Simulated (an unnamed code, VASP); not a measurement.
**Two plane-wave programs on SnH2Br2**

```
Sn H Br
1.0
     2.25014   -3.91938    0.03087
    -6.54671   -3.80177   -0.01312
    -0.04891    0.05102   -9.86200
Sn H Br
2 4 4
Cartesian
  -2.2411 -3.8760 -9.9737
  -4.3946 -7.6931 -9.8576
  -4.4445 -7.5989 -5.2583
  -2.1485 -3.9825 -5.2775
  -2.3190 -3.8565 -4.6103
  2.2656 -3.8678 -4.5327
  -4.3760 -4.9499 -8.3010
  0.1286 -5.2642 -7.9029
  -4.3297 -2.5394 -1.5925
  0.1846 -2.4512 -1.7370
```

Change from the starting cell: cell x2, atoms moved at random (sigma 0.1 Å) and cell strained at random (1.5 %), then relaxed without symmetry.

Alike in both runs: task relaxation of cell and atoms; functional PBE; k mesh 4 × 2 × 2; occupations gaussian, width 0.1 eV; no spin polarisation.

|  | VASP | unnamed code |
| --- | --- | --- |
| version | VASP 6.6.1 | unnamed code |
| potentials or method | VASP PAW PBE potentials, release 64 (Sn_d, H, Br) | scalar-relativistic, plane waves, PAW |
| plane-wave cutoff (eV) | 600 | 420 |
| valence electrons in the cell | 60 | 60 |

The unnamed code gave:

```
gap on the k mesh at the Fermi level, each at its own relaxed structure (eV)  : 2.29
relaxed volume (Å³/atom)                                                      : 33.41
relaxed length of the cell vector where the two differ most in proportion (Å) : 7.914
```

Question: Which values does VASP return?

Answer: gap on the k mesh at the Fermi level, each at its own relaxed structure (eV): 2.18; relaxed volume (Å³/atom): 32.56; relaxed length of the cell vector where the two differ most in proportion (Å): 7.605.

Run times:

|  | VASP | unnamed code |
| --- | --- | --- |
| wall time | not given | 5.6 min |
| run on | 1 core | 1 thread |
| processor | Intel Xeon 6975P-C (Granite Rapids) | Arm Neoverse V1 |
| launch command | `mpirun -np 1 vasp_std > vasp.out` | `dft run input.yaml --threads 1 --pin off --max-ram 2560MiB --backend cpu --events-out ev --progress --plain --runs-dir out` |

Each run was timed once on a shared host, so it is rough. The unnamed code's time covers its whole relaxation, of 24 steps. The unnamed code was a development build. These times show the scale of the cost.
